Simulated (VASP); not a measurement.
Set up this calculation in VASP 6.6.1, as the native input.

- Task: single point
- Functional: LDA
- Potentials or basis: VASP PAW LDA potentials, release 64 (W_sv)
- Cutoff: 520 eV
- k mesh: 22 × 22 × 22
- Occupations: gaussian, width 0.15 eV
- Spin: no spin polarisation
- Dipole correction: no
- Further INCAR settings: ALGO = Fast; EDIFF = 1e-06; NBANDS = 13

The structure of W lies in POSCAR:

```
W
1.0
   -1.8440849013      1.6354299915      1.6354299915
    1.6354299915     -1.8440849013      1.6354299915
    1.6354299915      1.6354299915     -1.8440849013
W
1
Direct
    0.0000000000      0.0000000000      0.0000000000
```

One way to write it, as run:

INCAR

```
SYSTEM = W
  PREC = Accurate
  ENCUT = 520
  EDIFF = 1E-6
  ISMEAR = 0
  SIGMA = 0.15
  LREAL = .FALSE.
  LASPH = .TRUE.
  NELM = 80
  ALGO = Fast
  ISIF = 2
  LWAVE = .FALSE.
  LCHARG = .TRUE.
  GGA = CA
  LELF = .TRUE.
  LVHAR = .TRUE.
  NBANDS = 13
```

KPOINTS

```
Automatic mesh
0
G
  22 22 22
  0 0 0
```

Potentials or basis: VASP PAW LDA potentials, release 64 (W_sv).

Run with:

```sh
$ cat potpaw_LDA.64/W_sv/POTCAR > POTCAR
$ mpirun -np 1 vasp_std > vasp.out
```

It gave:

The pressure is -18.5 GPa and the band gap on the k mesh is zero (bands 7 and 8 overlap by 4.28 eV).

Caveat: the cell stands under tension; spin-orbit coupling is left out, which moves the levels of the heavy elements.

It took 110 s on 1 thread of Intel Xeon 6975P-C (shared host), peak memory 0.31 GiB.
